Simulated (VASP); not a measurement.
# Au (P6_3/mmc) in VASP: a series of runs, part 2 of 2

VASP 6.6.1. Earlier steps stand in the parts before.

## 3. Single point, PBE (z stretched by +1 %, then relaxed in part)

Input file INCAR:

```
SYSTEM = Au
PREC = Accurate
ENCUT = 520
EDIFF = 1E-6
ISMEAR = -1
SIGMA = 0.05
LREAL = .FALSE.
LASPH = .TRUE.
NELM = 80
ALGO = Normal
ISIF = 2
LWAVE = .FALSE.
LCHARG = .TRUE.
GGA = PE
LELF = .TRUE.
LVHAR = .TRUE.
NBANDS = 18
```

Input file KPOINTS:

```
Automatic mesh
0
G
  18 18 10
  0 0 0
```

Input file POSCAR:

```
Au
1.0
    2.9000000000      0.0000000000      0.0000000000
   -1.4500000000      2.5114736710      0.0000000000
    0.0000000000      0.0000000000      4.9288000000
Au
2
Direct
    0.3333333333      0.6666666667      0.7500000000
    0.6666666667      0.3333333333      0.2500000000
```

Potentials or basis: VASP PAW PBE potentials, release 64 (Au).

Command:

```
$ cat potpaw_PBE.64/Au/POTCAR > POTCAR
$ mpirun -np 1 vasp_std > vasp.out
```

It took 34 s on 1 thread of Intel Xeon 6975P-C (Granite Rapids), shared host; peak memory 0.25 GiB.

Results (log left out):

| Item | Value |
| --- | --- |
| Free energy | -6.4265 eV |
| Pressure | 0.4 GPa |
| Band gap on the k mesh | zero (bands 11 and 12 overlap by 6.63 eV) |

Stress tensor (GPa, compression positive):
```
 0.64  0.00  0.00
 0.00  0.64  0.00
 0.00  0.00 -0.11
```

Levels at points of the mesh, in eV from the Fermi level:
| k point | band 8 | band 9 | band 10 | band 11 | band 12 | band 13 | band 14 | band 15 |
| --- | --- | --- | --- | --- | --- | --- | --- | --- |
| (0.00, 0.00, 0.00) | -3.33 | -3.33 | -2.13 | -2.13 | -0.96 | 2.30 | 14.69 | 15.47 |
| (0.50, 0.00, 0.00) | -1.95 | -1.81 | -1.65 | 0.41 | 1.54 | 5.56 | 6.95 | 7.07 |
| (0.00, 0.00, 0.50) | -4.34 | -2.55 | -2.55 | -2.55 | -2.55 | 10.05 | 10.05 | 14.97 |
| (0.50, 0.00, 0.50) | -2.33 | -1.71 | -1.71 | 0.60 | 0.60 | 3.75 | 3.75 | 12.84 |

Caveat: the cell differs from its parent crystal (z stretched by +1 %, then relaxed in part); spin-orbit coupling is left out, which moves the levels of the heavy elements.

## 4. Single point, PBE (18.13 Å³/atom)

This run uses another cell than the first one, of 18.13 Å³/atom.

Input file INCAR:

```
SYSTEM = Au
PREC = Accurate ; ENCUT = 520
EDIFF = 1E-6 ; ISMEAR = -1
SIGMA = 0.05 ; LREAL = .FALSE.
LASPH = .TRUE. ; NELM = 80
ALGO = Normal ; ISIF = 2
LWAVE = .FALSE. ; LCHARG = .TRUE.
GGA = PE ; LELF = .TRUE.
LVHAR = .TRUE. ; NBANDS = 18
```

Input file KPOINTS:

```
regular mesh
0
G
  18 18 10
  0 0 0
```

Input file POSCAR:

```
Au
1.0
    2.9192058577      0.0000000000      0.0000000000
   -1.4596029289      2.5281064317      0.0000000000
    0.0000000000      0.0000000000      4.9123188226
Au
2
Direct
    0.3333333333      0.6666666667      0.7500000000
    0.6666666667      0.3333333333      0.2500000000
```

Potentials or basis: VASP PAW PBE potentials, release 64 (Au).

Command:

```
$ cat potpaw_PBE.64/Au/POTCAR > POTCAR
$ mpirun -np 1 vasp_std > vasp.out
```

OUTCAR:

```text
SYSTEM = Au
   PREC = Accurate
   ENCUT = 520
   EDIFF = 1E-6
   ISMEAR = -1
   LREAL = .FALSE.
   LASPH = .TRUE.
   NELM = 80
   ISIF = 2
   GGA = PE

 ion  position               nearest neighbor table
   1  0.333  0.667  0.750-   2 2.98   2 2.98   2 2.98   2 2.98   2 2.98   2 2.98
   2  0.667  0.333  0.250-   1 2.98   1 2.98   1 2.98   1 2.98   1 2.98   1 2.98

  LATTYP: Found a hexagonal cell.
 ALAT       =     2.9192058577
 C/A-ratio  =     1.6827586207

  Lattice vectors:

 A1 = (   2.9192058577,   0.0000000000,   0.0000000000)
 A2 = (  -1.4596029289,   2.5281064317,   0.0000000000)
 A3 = (   0.0000000000,   0.0000000000,   4.9123188226)

Analysis of symmetry for initial positions (statically):
=====================================================================
 Subroutine PRICEL returns:
 Original cell was already a primitive cell.

 Routine SETGRP: Setting up the symmetry group for a
 hexagonal supercell.

 Subroutine GETGRP returns: Found 24 space group operations
 (whereof 12 operations were pure point group operations)
 out of a pool of 24 trial point group operations.

The static configuration has the point symmetry D_3d.
[... 162 lines left out ...]

 E-fermi :   8.4479     XC(G=0): -12.3478

 val. band max:        8.4444870157   @ k =   0.3889  -0.0000   0.4000
 cond. band min:       8.4807305823   @ k =   0.4444   0.0000   0.5000
 fundamental gap:      0.0362435667
 Fermi energy:         8.4479449712

 k-point     1 :       0.0000    0.0000    0.0000
  band No.  band energies     occupation
      1      -0.7428      2.00000
      2       1.6177      2.00000
      3       3.9350      2.00000
      4       4.2002      2.00000
      5       4.2002      2.00000
      6       4.4760      2.00000
[... 481 lines left out ...]
      5       4.4033      2.00000
      6       4.5264      2.00000
[... 10 lines left out ...]
     17      20.2429      0.00000
     18      22.9594      0.00000

 [... further k-points ...]

------------------------ aborting loop because EDIFF is reached ----------------------------------------

  FORCE on cell =-STRESS in cart. coord.  units (eV):
  Direction    XX          YY          ZZ          XY          YZ          ZX
  --------------------------------------------------------------------------------------
  -------------------------------------------------------------------------------------
  Total       -0.2222616     -0.2222616     -0.2476892      0.0000000      0.0000000      0.0000000
  in kB       -9.8226440     -9.8226440    -10.9463931      0.0000000      0.0000000      0.0000000
  external PRESSURE =     -10.1972270 kB  Pullay stress =       0.0000000 kB

 VOLUME and BASIS-vectors are now :
 -----------------------------------------------------------------------------
  energy-cutoff  :      520.00
  volume of cell :       36.25
      direct lattice vectors                 reciprocal lattice vectors
     2.919205858  0.000000000  0.000000000     0.342558918  0.197776484  0.000000000
    -1.459602929  2.528106432  0.000000000     0.000000000  0.395552967  0.000000000
     0.000000000  0.000000000  4.912318823     0.000000000  0.000000000  0.203569849

 POSITION                                       TOTAL-FORCE (eV/Angst)
 -----------------------------------------------------------------------------------
     -0.00000      1.68540      3.68424         0.000000     -0.000000      0.000000
      1.45960      0.84270      1.22808        -0.000000      0.000000      0.000000
 -----------------------------------------------------------------------------------
    total drift:                                0.000000     -0.000000      0.000000

  FREE ENERGIE OF THE ION-ELECTRON SYSTEM (eV)
  ---------------------------------------------------
  free  energy   TOTEN  =        -6.4266297637 eV

  energy  without entropy=       -6.4197042700  energy(sigma->0) =       -6.42316702
```

stdout:

```text
POSCAR found type information on POSCAR Au
 POSCAR found :  1 types and       2 ions
 scaLAPACK will be used
 LDA part: xc-table for (Slater+PW92), standard interpolation
 POSCAR, INCAR and KPOINTS ok, starting setup
 FFT: planning ... GRIDC
 FFT: planning ... GRID_SOFT
 FFT: planning ... GRID
 WAVECAR not read
 entering main loop
```

Run time: 35 s. Hardware: 1 thread of Intel Xeon 6975P-C (Granite Rapids), shared host; peak memory 0.25 GiB.

What came out:

| Property | Result |
| --- | --- |
| Free energy | -6.4266 eV |
| Pressure | -1.0 GPa |
| Band gap on the k mesh | zero (bands 11 and 12 overlap by 6.54 eV) |

Levels at points of the mesh, in eV from the Fermi level:
```csv
k point,band 7,band 8,band 9,band 10,band 11,band 12,band 13,band 14,band 15,band 16
"(0.00, 0.00, 0.00)",-3.97,-3.33,-3.33,-2.11,-2.11,-0.84,2.39,14.65,15.65,16.71
"(0.50, 0.00, 0.00)",-3.40,-1.91,-1.82,-1.66,0.40,1.47,5.61,6.94,7.10,10.22
"(0.00, 0.00, 0.50)",-4.28,-4.28,-2.53,-2.53,-2.53,-2.53,10.21,10.21,14.92,14.92
"(0.50, 0.00, 0.50)",-2.29,-2.29,-1.72,-1.72,0.62,0.62,3.68,3.68,12.95,12.95
```

Caveat: spin-orbit coupling is left out, which moves the levels of the heavy elements.

## 5. Single point, PBE (16.70 Å³/atom)

This run uses another cell than the first one, of 16.70 Å³/atom.

Input file INCAR:

```
SYSTEM = Au
PREC = Accurate ; ENCUT = 500
EDIFF = 1E-6 ; ISMEAR = -1
SIGMA = 0.05 ; LREAL = .False.
LASPH = .True. ; NELM = 120
ALGO = Normal ; ISIF = 2
LWAVE = .False. ; LCHARG = .True.
GGA = PE ; LELF = .True.
LVHAR = .True. ; NBANDS = 18
GGA_COMPAT = .False.
```

Input file KPOINTS:

```
Automatic mesh
0
Gamma
  18 18 10
  0 0 0
```

Input file POSCAR:

```
Au
1.0
    2.8407997153      0.0000000000      0.0000000000
   -1.4203998576      2.4602047205      0.0000000000
    0.0000000000      0.0000000000      4.7803802105
Au
2
Direct
    0.3333333333      0.6666666667      0.7500000000
    0.6666666667      0.3333333333      0.2500000000
```

Command:

```
$ cat potpaw_PBE.64/Au/POTCAR > POTCAR
$ mpirun -np 1 vasp_std > vasp.out
```

Wall time 59 s (1 thread of Intel Xeon 8259CL, shared host); peak memory 0.24 GiB.

The run converged. Its results:

- Free energy: -6.3329 eV
- Pressure: 12.5 GPa
- Band gap on the k mesh: zero (bands 11 and 12 overlap by 7.14 eV)

Stress tensor (GPa, compression positive):
```
12.91  0.00  0.00
 0.00 12.91  0.00
 0.00  0.00 11.80
```

Levels at points of the mesh, in eV from the Fermi level:
```tsv
k point	band 8	band 9	band 10	band 11	band 12	band 13	band 14	band 15
(0.00, 0.00, 0.00)	-3.62	-3.62	-2.21	-2.21	-1.24	2.77	14.60	15.71
(0.50, 0.00, 0.00)	-1.97	-1.87	-1.68	0.40	1.67	5.83	7.37	7.54
(0.00, 0.00, 0.50)	-4.71	-2.69	-2.69	-2.69	-2.69	10.74	10.74	14.92
(0.50, 0.00, 0.50)	-2.47	-1.76	-1.76	0.43	0.43	4.12	4.12	13.31
```

Caveat: the cell stands under pressure; spin-orbit coupling is left out, which moves the levels of the heavy elements.

## 6. Overview

| cell | cutoff (eV) | gap on the mesh (eV) | pressure (GPa) |
| --- | --- | --- | --- |
| a = 2.900, b = 2.900, c = 4.831 Å, angles 90.0, 90.0, 120.0°, 2 atoms | 520 | none | 3.2 |
| a = 2.900, b = 2.900, c = 4.929 Å, angles 90.0, 90.0, 120.0°, 2 atoms | 520 | none | 0.4 |
| a = 2.919, b = 2.919, c = 4.912 Å, angles 90.0, 90.0, 120.0°, 2 atoms | 520 | none | -1.0 |
| a = 2.841, b = 2.841, c = 4.780 Å, angles 90.0, 90.0, 120.0°, 2 atoms | 500 | none | 12.5 |

Alike in all rows: task single point; level PBE; potentials or basis VASP PAW PBE potentials, release 64 (Au); no spin polarisation; k mesh 18 × 18 × 10; smearing fermi-dirac 0.05 eV.

Caveats: spin-orbit coupling is left out, which moves the levels of the heavy elements; the cell stands under pressure (at least some runs).

Absolute energies hang on the potentials; compare differences alone.

The gap in the log of VASP goes by the Fermi energy; the results here count the filled bands.